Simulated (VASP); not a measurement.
# ScAl3N4 (Pm) in VASP: relaxation of cell and atoms with PBE

Aim: the relaxation of cell and atoms of ScAl3N4 with PBE.

All numbers are computed with VASP 6.6.1; they aren't measurements. Logs are shortened: lines on timing, memory, paths and dates and some standing lists are left out, and cuts for length are marked.

## 1. The cell of the first run

Symmetry: Pm, No. 6, monoclinic system. Conventional cell: a = 5.088 Å, b = 3.116 Å, c = 5.397 Å, α = 90.00°, β = 90.00°, γ = 90.00°. Al (site symmetry m) has 4 N at 1.91 Å within 2.5 Å. Al (site symmetry m) has 4 N at 1.91 Å within 2.5 Å. Within 2.5 Å of Al (site symmetry m) lie 4 N at 1.91 Å. Within 2.5 Å of Sc (site symmetry m) lie 4 N at 1.91 Å. Within 2.5 Å of N (site symmetry m) lie 3 Al at 1.91 Å and 1 Sc at 1.91 Å. N (site symmetry m) has 2 Sc at 1.91 Å and 2 Al at 1.91 Å within 2.5 Å. N (site symmetry m) has 4 Al at 1.91 Å within 2.5 Å. Within 2.5 Å of N (site symmetry m) lie 3 Al at 1.91 Å and 1 Sc at 1.91 Å.

## 2. Relaxation of cell and atoms, PBE

The input, INCAR:

```
PREC     = Accurate       # precision mode
ENCUT    = 600            # plane-wave cutoff, eV
EDIFF    = 1E-7           # SCF threshold, eV
ISMEAR   = -1             # smearing method
SIGMA    = 0.02           # smearing width, eV
LREAL    = False          # projectors in reciprocal space
LASPH    = True           # aspherical terms in the spheres
NELM     = 120            # most SCF steps
ALGO     = Normal         # electronic algorithm
ISIF     = 3              # what is computed and relaxed
LWAVE    = False          # write WAVECAR
LCHARG   = False          # write CHGCAR
GGA      = PE             # functional
IBRION   = 2              # ionic algorithm
NSW      = 80             # ionic steps
EDIFFG   = -0.005         # ionic threshold
GGA_COMPAT= False        
NELMIN   = 4
```

The input, KPOINTS:

```
regular mesh
0
Gamma
  4 8 4
```

The input, POSCAR:

```
ScAl3N4
1.0
    5.0884879746      0.0000000000      0.0000000000
    0.0000000000      3.1160367266      0.0000000000
    0.0000000000      0.0000000000      5.3971339288
Al Sc N
3 1 4
Direct
    0.0000000000      0.0000000000      0.6666666667
    0.0000000000      0.5000000000      0.1666666667
    0.5000000000      0.5000000000      0.8333333333
    0.5000000000      0.0000000000      0.3333333333
    0.6250000000      0.0000000000      0.6666666667
    0.6250000000      0.5000000000      0.1666666667
    0.1250000000      0.5000000000      0.8333333333
    0.1250000000      0.0000000000      0.3333333333
```

Potentials or basis: VASP PAW PBE potentials, release 64 (Al, Sc_sv, N).

On the command line:

```sh
> cat potpaw_PBE.64/Al/POTCAR potpaw_PBE.64/Sc_sv/POTCAR potpaw_PBE.64/N/POTCAR > POTCAR
> mpirun -np 1 vasp_std > vasp.out
```

OUTCAR:

```text
PREC = Accurate
   ENCUT = 600
   EDIFF = 1E-7
   ISMEAR = -1
   LREAL = False
   LASPH = True
   NELM = 120
   ISIF = 3
   GGA = PE
   IBRION = 2
   NSW = 80
   EDIFFG = -0.005
   NELMIN = 4

 ion  position               nearest neighbor table
   1  0.000  0.000  0.667-   7 1.91   7 1.91   8 1.91   5 1.91   2 3.12   2 3.12   2 3.12   2 3.12
                             3 3.12   3 3.12   3 3.12   3 3.12   4 3.12   4 3.12
   2  0.000  0.500  0.167-   8 1.91   8 1.91   7 1.91   6 1.91   1 3.12   1 3.12   1 3.12   1 3.12
                             4 3.12   4 3.12   4 3.12   4 3.12   3 3.12   3 3.12
   3  0.500  0.500  0.833-   5 1.91   5 1.91   6 1.91   7 1.91   4 3.12   4 3.12   4 3.12   4 3.12
                             1 3.12   1 3.12   1 3.12   1 3.12   2 3.12   2 3.12
   4  0.500  0.000  0.333-   6 1.91   6 1.91   5 1.91   8 1.91   3 3.12   3 3.12   3 3.12   3 3.12
                             2 3.12   2 3.12   2 3.12   2 3.12   1 3.12   1 3.12
   5  0.625  0.000  0.667-   3 1.91   3 1.91   4 1.91   1 1.91
   6  0.625  0.500  0.167-   4 1.91   4 1.91   3 1.91   2 1.91
   7  0.125  0.500  0.833-   1 1.91   1 1.91   2 1.91   3 1.91
   8  0.125  0.000  0.333-   2 1.91   2 1.91   1 1.91   4 1.91

  LATTYP: Found a simple orthorhombic cell.
 ALAT       =     3.1160367266
 B/A-ratio  =     1.6330000000
 C/A-ratio  =     1.7320508076

  Lattice vectors:

 A1 = (   0.0000000000,  -3.1160367266,   0.0000000000)
 A2 = (   5.0884879746,   0.0000000000,   0.0000000000)
 A3 = (   0.0000000000,   0.0000000000,   5.3971339288)

Analysis of symmetry for initial positions (statically):
=====================================================================
 Subroutine PRICEL returns:
 Original cell was already a primitive cell.

 Routine SETGRP: Setting up the symmetry group for a
 simple orthorhombic supercell.

 Subroutine GETGRP returns: Found  2 space group operations
 (whereof  2 operations were pure point group operations)
 out of a pool of  8 trial point group operations.

The static configuration has the point symmetry C_1h.

Analysis of symmetry for dynamics (positions and initial velocities):
=====================================================================
 Subroutine PRICEL returns:
 Original cell was already a primitive cell.

 Routine SETGRP: Setting up the symmetry group for a
 simple orthorhombic supercell.

 Subroutine GETGRP returns: Found  2 space group operations
[... 136 lines left out ...]
  volume/ion in A,a.u.               =      10.70        72.19
  Fermi-wavevector in a.u.,A,eV,Ry     =   1.270506  2.400908 21.962321  1.614185
  Thomas-Fermi vector in A             =   2.403489
   LORBIT       =      0    0 simple, 1 ext, 2 COOP (PROOUT), +10 PAW based schemes
   GGA     = PE    functional components
   LHFCALC =     F    Hartree Fock is set to
   AEXX    =    0.0000 exact exchange contribution
   IVDW    =     0    specifies the selected vdW correction
   LEPSILON=     F    determine dielectric tensor
   LRPA    =     F    only Hartree local field effects (RPA)
 conjugate gradient relaxation of ions
 non-spin polarized calculation
  energy-cutoff  :      600.00
  volume of cell :       85.58
 maximum number of plane-waves:      2888
 NGX is ok and might be reduce to    42

--------------------------------------- Ionic step        1  -------------------------------------------

 number of electron      39.9999998 magnetization

 Free energy of the ion-electron system (eV)
  ---------------------------------------------------
  ext. energy  EPLUGINS =         0.00000000
  ---------------------------------------------------
  free energy    TOTEN  =       -60.87851530 eV

  energy without entropy =      -60.87851530  energy(sigma->0) =      -60.87851530

------------------------ aborting loop because EDIFF is reached ----------------------------------------

  FORCE on cell =-STRESS in cart. coord.  units (eV):
  Direction    XX          YY          ZZ          XY          YZ          ZX
  --------------------------------------------------------------------------------------
  -------------------------------------------------------------------------------------
  Total        8.6058740     11.2311855     11.4895536      0.0000000      0.0000000      0.0955189
  in kB      161.1205924    210.2721072    215.1093184      0.0000000      0.0000000      1.7883197
  external PRESSURE =     195.5006727 kB  Pullay stress =       0.0000000 kB
[... 107 lines left out ...]
  FREE ENERGIE OF THE ION-ELECTRON SYSTEM (eV)
  ---------------------------------------------------
  free  energy   TOTEN  =       -61.9459262637 eV

  energy  without entropy=      -61.9459262637  energy(sigma->0) =      -61.94592626

[... ionic steps 4 to 14 ...]

--------------------------------------- Ionic step       15  -------------------------------------------

 number of electron      40.0000003 magnetization

------------------------ aborting loop because EDIFF is reached ----------------------------------------
[... 79 lines left out ...]
--------------------------------------- Ionic step       17  -------------------------------------------

 number of electron      40.0000003 magnetization

 Free energy of the ion-electron system (eV)
  ---------------------------------------------------
  ext. energy  EPLUGINS =         0.00000000
  ---------------------------------------------------
  free energy    TOTEN  =       -62.05165223 eV

  energy without entropy =      -62.05165223  energy(sigma->0) =      -62.05165223

 E-fermi :   5.4667     XC(G=0): -10.7359

 val. band max:        5.0437945676   @ k =   0.5000   0.5000   0.5000
 cond. band min:       8.5276438509   @ k =   0.0000   0.0000   0.0000
 fundamental gap:      3.4838492833
 Fermi energy:         5.4667225999

 k-point     1 :       0.0000    0.0000    0.0000
  band No.  band energies     occupation
      1     -41.9275      2.00000
      2     -20.6993      2.00000
      3     -20.6906      2.00000
      4     -20.5599      2.00000
      5      -9.3880      2.00000
      6      -7.7438      2.00000
[... 661 lines left out ...]
     24      10.4846      0.00000
     25      10.8805      0.00000

 [... further k-points ...]

------------------------ aborting loop because EDIFF is reached ----------------------------------------

  FORCE on cell =-STRESS in cart. coord.  units (eV):
  Direction    XX          YY          ZZ          XY          YZ          ZX
  --------------------------------------------------------------------------------------
  -------------------------------------------------------------------------------------
  Total        0.0022027      0.0072621      0.0023304      0.0000000      0.0000000      0.0054101
  in kB        0.0381971      0.1259320      0.0404119      0.0000000      0.0000000      0.0938171
  external PRESSURE =       0.0681803 kB  Pullay stress =       0.0000000 kB
[... 23 lines left out ...]
  FREE ENERGIE OF THE ION-ELECTRON SYSTEM (eV)
  ---------------------------------------------------
  free  energy   TOTEN  =       -62.0516522251 eV

  energy  without entropy=      -62.0516522251  energy(sigma->0) =      -62.05165223

 reached required accuracy - stopping structural energy minimisation
```

CONTCAR:

```text
ScAl3N4
   1.00000000000000
     5.0816570645944221    0.0000000000000000    0.0139560344270321
     0.0000000000000000    3.2219268651421715    0.0000000000000000
     0.0149067808572238    0.0000000000000000    5.6431065155790670
  Al              Sc              N
     3     1     4
Direct
     0.0033715877969380    0.0000000000000000    0.6731416861973576
     0.0015958887981893    0.5000000000000000    0.1595748152968476
     0.5059722049626676    0.5000000000000000    0.8337829455933358
     0.5133542037200716    0.0000000000000000    0.3342613595434022
     0.6277797297206554    0.0000000000000000    0.6885620714318178
     0.6306458411723882    0.5000000000000000    0.1434434749387075
     0.1262951886624485    0.5000000000000000    0.8321848523712007
     0.0909853551666419    0.0000000000000000    0.3350487946273311

  0.00000000E+00  0.00000000E+00  0.00000000E+00
  0.00000000E+00  0.00000000E+00  0.00000000E+00
  0.00000000E+00  0.00000000E+00  0.00000000E+00
  0.00000000E+00  0.00000000E+00  0.00000000E+00
  0.00000000E+00  0.00000000E+00  0.00000000E+00
  0.00000000E+00  0.00000000E+00  0.00000000E+00
  0.00000000E+00  0.00000000E+00  0.00000000E+00
  0.00000000E+00  0.00000000E+00  0.00000000E+00
```

Wall time 26 min (1 thread of Oxide Virtual Turin-like, shared host); peak memory 0.28 GiB.

Results:

```yaml
Free_energy: -62.0517 eV
Relaxed_volume: 11.55 Å³/atom
Relaxed_cell: a = 5.082 Å, b = 3.222 Å, c = 5.643 Å, α = 90.00°, β = 89.69°, γ = 90.00°
Space_group_after_relaxing_to_0.1_Å: Pm (No. 6)
Energy_gained_by_relaxing: 146.6 meV/atom
Ionic_steps: 17
Pressure_after_relaxing: 0.0 GPa
Largest_force_after_relaxing: 0.003 eV/Å
Band_gap_on_the_k_mesh: 3.48 eV (least direct gap 3.68 eV)
```

Forces in eV/Å, atoms in the order of the input:
```
Al   0.000  0.000  0.001
Al   0.003  0.000  0.000
Al   0.000  0.000  0.002
Sc  -0.001  0.000  0.001
N   -0.001  0.000  0.000
N    0.002  0.000 -0.002
N   -0.002  0.000 -0.002
N    0.000  0.000  0.000
```

The path:
```tsv
step	energy change (eV)	largest force (eV/Å)	pressure (GPa)	volume (Å³)
1	0.0000	3.9975	19.55	85.58
2	-0.4857	1.6689	-14.94	102.77
3	-1.0674	0.7159	-3.38	94.64
4	-1.0680	0.7633	-2.99	94.43
5	-1.1485	0.3353	0.43	92.38
6	-1.1509	0.4231	1.20	91.96
7	-1.1673	0.1221	-0.14	92.55
8	-1.1677	0.1216	-0.38	92.65
9	-1.1721	0.1038	-0.04	92.44
10	-1.1725	0.1073	0.10	92.36
11	-1.1730	0.0345	-0.05	92.42
12	-1.1730	0.0287	-0.03	92.41
13	-1.1731	0.0116	0.01	92.39
14	-1.1731	0.0129	0.03	92.38
15	-1.1731	0.0074	-0.01	92.40
16	-1.1731	0.0072	-0.01	92.40
17	-1.1731	0.0031	0.01	92.39
```

Final structure:
```xyz
8
Lattice="5.0817 0.0000 0.0140 0.0000 3.2219 0.0000 0.0149 0.0000 5.6431" Properties=species:S:1:pos:R:3 pbc="T T T"
Al    0.0272    0.0000    3.7987
Al    0.0105    1.6110    0.9005
Al    2.5836    1.6110    4.7122
Sc    2.6137    0.0000    1.8934
N     3.2004    0.0000    3.8944
N     3.2069    1.6110    0.8183
N     0.6542    1.6110    4.6979
N     0.4674    0.0000    1.8920
```

Levels at points of the mesh, in eV from the valence-band top:
```csv
k point,band 17,band 18,band 19,band 20,band 21,band 22,band 23,band 24
"(0.00, 0.00, 0.00)",-0.76,-0.62,-0.47,-0.20,3.48,4.21,4.53,5.05
"(0.50, 0.00, 0.00)",-0.97,-0.92,-0.50,-0.48,4.24,4.71,4.97,5.41
"(0.00, 0.50, 0.00)",-1.71,-1.02,-0.85,-0.17,4.03,4.28,4.70,5.29
"(0.50, 0.50, 0.00)",-1.09,-0.78,-0.77,-0.16,4.01,4.80,4.83,5.72
"(0.00, 0.00, 0.50)",-0.74,-0.40,-0.36,-0.21,4.45,4.96,5.13,5.50
"(0.50, 0.00, 0.50)",-1.15,-1.13,-0.35,-0.25,4.58,4.85,5.47,5.79
"(0.00, 0.50, 0.50)",-1.36,-0.77,-0.75,-0.12,3.92,4.25,4.46,5.48
"(0.50, 0.50, 0.50)",-1.48,-0.97,-0.86,0.00,3.95,4.53,4.83,5.09
```
